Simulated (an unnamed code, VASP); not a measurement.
## One calculation of TiHg, two programs

```
CELL_PARAMETERS angstrom
2.96833 0.00000 0.00000
0.00000 2.96833 0.00000
0.00000 0.00000 3.98639
ATOMIC_POSITIONS crystal
Ti 0.50000 0.50000 0.50000
Hg 0.00000 0.00000 0.00000
```

Change from the starting cell: volume scaled by 0.96.

Alike in both runs: task single point; functional LDA; k mesh 14 × 14 × 10; occupations fermi-dirac, width 0.08 eV; no spin polarisation.

|  | VASP | unnamed code |
| --- | --- | --- |
| version | VASP 6.6.1 | unnamed code |
| potentials or method | VASP PAW LDA potentials, release 64 (Ti_sv, Hg), cutoff 520 eV | all-electron LAPW, scalar-relativistic |

```csv
,VASP,unnamed code,unnamed code less VASP
pressure (GPa),-0.9,-2.0,-1.04
"traceless stress, the component that is largest in VASP (GPa)",0.64,0.68,+0.044
```

LDA's correlation is that of Perdew and Zunger in VASP and of Perdew and Wang (1992) in the unnamed code. The unnamed code ran all-electron here, and VASP with PAW potentials.

Neither program's run includes spin-orbit coupling.

Run times:

- unnamed code: 37 s of wall time on 1 thread of an Intel Xeon 6975P-C (Granite Rapids), started by `dft run input.yaml --threads 1 --pin off --max-ram 3072MiB --backend cpu --events-out ev --progress --plain --runs-dir out`.

Each time is that of a single run on a shared host, so it is rough. A run may also have computed things that aren't shown. The unnamed code was a development build.
